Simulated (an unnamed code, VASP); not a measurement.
**Hf2CO2: VASP beside the unnamed code**

```
O Hf C
1.0
     3.21306    0.00000    0.00000
    -1.60653    2.78259    0.00000
     0.00000    0.00000   25.98000
O Hf C
2 2 1
Direct
  0.33333 0.66667 0.52899
  0.66667 0.33333 0.70659
  0.66667 0.33333 0.56494
  0.33333 0.66667 0.67035
  0.00000 0.00000 0.61764
```

Alike in both runs: task single point; functional PBEsol; dispersion D4; k mesh 12 × 12 × 1; occupations gaussian, width 0.04 eV; no spin polarisation.

|  | VASP | unnamed code |
| --- | --- | --- |
| version | VASP 6.6.1 | unnamed code |
| potentials or method | VASP PAW PBE potentials, release 64 (O, Hf_pv, C), cutoff 520 eV | scalar-relativistic, plane waves, PAW |
| valence electrons in the cell | 36 | 68 |

|  | VASP | unnamed code | unnamed code less VASP |
| --- | --- | --- | --- |
| gap on the k mesh at the Fermi level (eV) | 0.89 | 0.85 | -0.041 |
| least direct gap on the mesh (eV) | 2.02 | 2.00 | -0.015 |
| rms of the force components (eV/Å) | 0.059 | 0.035 | -0.0238 |

VASP's potentials were made for PBE, not for PBEsol, and the unnamed code warns of the same on its side. VASP's potentials hold 36 valence electrons a cell and the unnamed code's 68, so a difference there can come from the potentials and not from the codes.

Neither program's run includes spin-orbit coupling.

Cost of the runs:

|  | VASP | unnamed code |
| --- | --- | --- |
| wall time | not given | 14 s |
| run on | 1 core | 2 threads |
| processor | Intel Xeon Platinum 8375C (Ice Lake) | Intel Xeon Platinum 8488C (Sapphire Rapids) |
| launch command | `mpirun -np 1 vasp_std > vasp.out` | `dft run input.yaml --threads 2 --pin off --max-ram 5120MiB --backend cpu --events-out ev --progress --plain --runs-dir out` |

Each run was timed once on a shared host, so it is rough. A time includes anything else that the run computed. The unnamed code was a development build. These times show the scale of the cost.
